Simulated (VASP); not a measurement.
# Si4Ni2Ge8H (an interface model) in VASP: notebook, part 2 of 2

VASP 6.6.1. Earlier steps stand in the parts before.

**3. Single point, PBEsol**

Contents of INCAR:

```
ALGO = Normal
DIPOL = 0.5 0.5 0.530
EDIFF = 1E-6
ENCUT = 520
GGA = PS
GGA_COMPAT = F
IDIPOL = 3
ISIF = 2
ISMEAR = 1
LASPH = T
LCHARG = F
LDIPOL = T
LREAL = F
LWAVE = F
NBANDS = 88
NELM = 120
NELMDL = -8
PREC = Accurate
SIGMA = 0.1
```

Contents of KPOINTS:

```
k-points
0
Gamma
  12 12 1
```

Contents of POSCAR:

```
Si4Ni2Ge8H
1.0
    4.0133718372      0.0000000288      0.0000000000
   -2.0066859436      3.4756819514      0.0000000000
    0.0000000000      0.0000000000     30.8443397440
Ge Si Ni H
8 4 2 1
Direct
    0.0000000000      0.0000000000      0.2460504630
    0.6666666667      0.3333333333      0.2713997944
    0.6666666667      0.3333333333      0.3507128846
    0.3333333333      0.6666666667      0.3772347887
    0.3333333333      0.6666666667      0.4568397537
    1.0000000000      0.0000000000      0.4834197508
    0.0000000000      0.0000000000      0.5631880656
    0.6666666667      0.3333333333      0.5897645589
    0.6666666667      0.3333333333      0.6673852422
    0.0000000000      1.0000000000      0.7056848734
    0.3333333333      0.6666666667      0.7636933292
    0.6666666667      0.3333333333      0.8023753524
    0.3333333333      0.6666666667      0.6891681445
    0.0000000000      1.0000000000      0.7802863409
    0.0000000000      0.0000000000      0.1956735251
```

Potentials or basis: VASP PAW PBE potentials, release 64 (Ge_d, Si, Ni, H).

Command:

```bash
$ cat potpaw_PBE.64/Ge_d/POTCAR potpaw_PBE.64/Si/POTCAR potpaw_PBE.64/Ni/POTCAR potpaw_PBE.64/H/POTCAR > POTCAR
$ mpirun -np 1 vasp_std > vasp.out
```

OUTCAR:

```text
EDIFF = 1E-6
   ENCUT = 520
   GGA = PS
   ISIF = 2
   ISMEAR = 1
   LASPH = T
   LREAL = F
   NELM = 120
   NELMDL = -8
   PREC = Accurate

 ion  position               nearest neighbor table
   1  0.000  0.000  0.246-  15 1.55   2 2.45   2 2.45   2 2.45
   2  0.667  0.333  0.271-   1 2.45   1 2.45   1 2.45   3 2.45
   3  0.667  0.333  0.351-   2 2.45   4 2.46   4 2.46   4 2.46
   4  0.333  0.667  0.377-   5 2.46   3 2.46   3 2.46   3 2.46
   5  0.333  0.667  0.457-   4 2.46   6 2.46   6 2.46   6 2.46
   6  0.000  0.000  0.483-   5 2.46   5 2.46   5 2.46   7 2.46
   7  0.000  0.000  0.563-   8 2.46   8 2.46   8 2.46   6 2.46
   8  0.667  0.333  0.590-   9 2.39   7 2.46   7 2.46   7 2.46
[... 1938 lines left out ...]

 POSITION                                       TOTAL-FORCE (eV/Angst)
 -----------------------------------------------------------------------------------
      0.00000      0.00000      7.58926         0.000000     -0.000000     -0.011310
      2.00669      1.15856      8.37115        -0.000000     -0.000000     -0.006849
      2.00669      1.15856     10.81751         0.000000      0.000000      0.002565
     -0.00000      2.31712     11.63556        -0.000000     -0.000000     -0.004899
     -0.00000      2.31712     14.09092        -0.000000     -0.000000      0.000424
      0.00000      0.00000     14.91076         0.000000     -0.000000     -0.002520
      0.00000      0.00000     17.37116        -0.000000     -0.000000      0.000355
      2.00669      1.15856     18.19090         0.000000      0.000000     -0.004617
      2.00669      1.15856     20.58506         0.000000      0.000000      0.001692
      0.00000      0.00000     21.76638        -0.000000      0.000000     -0.009560
     -0.00000      2.31712     23.55562        -0.000000      0.000000      0.041448
      2.00669      1.15856     24.74874         0.000000      0.000000      0.014959
     -0.00000      2.31712     21.25694        -0.000000     -0.000000     -0.024639
      0.00000      0.00000     24.06742        -0.000000     -0.000000     -0.017654
      0.00000      0.00000      6.03542        -0.000000      0.000000      0.020606
 -----------------------------------------------------------------------------------
    total drift:                               -0.000002     -0.000002     -0.005806

  FREE ENERGIE OF THE ION-ELECTRON SYSTEM (eV)
  ---------------------------------------------------
  free  energy   TOTEN  =       -78.5788338992 eV

  energy  without entropy=      -78.5753804123  energy(sigma->0) =      -78.57768274

 vacuum level on the upper side and lower side of the slab         6.606         6.058
```

OSZICAR:

```text
N       E                     dE             d eps       ncg     rms          rms(c)
DAV:   1     0.193144030455E+04    0.19314E+04   -0.67372E+04  4376   0.340E+03
DAV:   2     0.336343840665E+03   -0.15951E+04   -0.15334E+04  3392   0.111E+03
DAV:   3    -0.388903184637E+02   -0.37523E+03   -0.36304E+03  3744   0.274E+02
[... 32 lines left out ...]
DAV:  36    -0.785787942696E+02   -0.53275E-05   -0.18463E-05  4216   0.139E-01    0.135E-02
DAV:  37    -0.785788043962E+02   -0.10127E-04   -0.22673E-05  3280   0.226E-01    0.105E-02
DAV:  38    -0.785788275425E+02   -0.23146E-04   -0.49060E-05  3544   0.295E-01    0.402E-03
DAV:  39    -0.785788330107E+02   -0.54682E-05   -0.21646E-05  3800   0.771E-02    0.534E-03
DAV:  40    -0.785788338992E+02   -0.88851E-06   -0.97411E-06  3536   0.222E-02
   1 F= -.78578834E+02 E0= -.78577683E+02  d E =-.345349E-02
```

stdout:

```text
POSCAR found type information on POSCAR GeSiNiH
 POSCAR found :  4 types and      15 ions
 scaLAPACK will be used
 -----------------------------------------------------------------------------
|                                                                             |
|                                                                             |
|     You enforced a specific xc type in the INCAR file but a different       |
|     I HOPE YOU KNOW WHAT YOU ARE DOING!                                     |
|                                                                             |
 -----------------------------------------------------------------------------

 LDA part: xc-table for (Slater+PW92), standard interpolation
 POSCAR, INCAR and KPOINTS ok, starting setup
 FFT: planning ... GRIDC
 FFT: planning ... GRID_SOFT
 FFT: planning ... GRID
 WAVECAR not read
 entering main loop
```

Run time: 50 min. Hardware: 1 thread of Oxide Virtual Turin-like, shared host; peak memory 0.83 GiB.

Results:

* Free energy: -78.5788 eV
* Largest force: 0.041 eV/Å
* Band gap on the k mesh: zero (an odd number of electrons rules out a gap without spin polarisation)

Forces on the atoms (eV/Å):
```
Ge   0.000  0.000 -0.011
Ge   0.000  0.000 -0.007
Ge   0.000  0.000  0.003
Ge   0.000  0.000 -0.005
Ge   0.000  0.000  0.000
Ge   0.000  0.000 -0.003
Ge   0.000  0.000  0.000
Ge   0.000  0.000 -0.005
Si   0.000  0.000  0.002
Si   0.000  0.000 -0.010
Si   0.000  0.000  0.041
Si   0.000  0.000  0.015
Ni   0.000  0.000 -0.025
Ni   0.000  0.000 -0.018
H    0.000  0.000  0.021
```

Caveat: the PAW data sets were made with another functional, which shifts forces and pressure a little; an odd number of electrons without spin polarisation forces a metal; a magnetic or distorted state may lie lower.
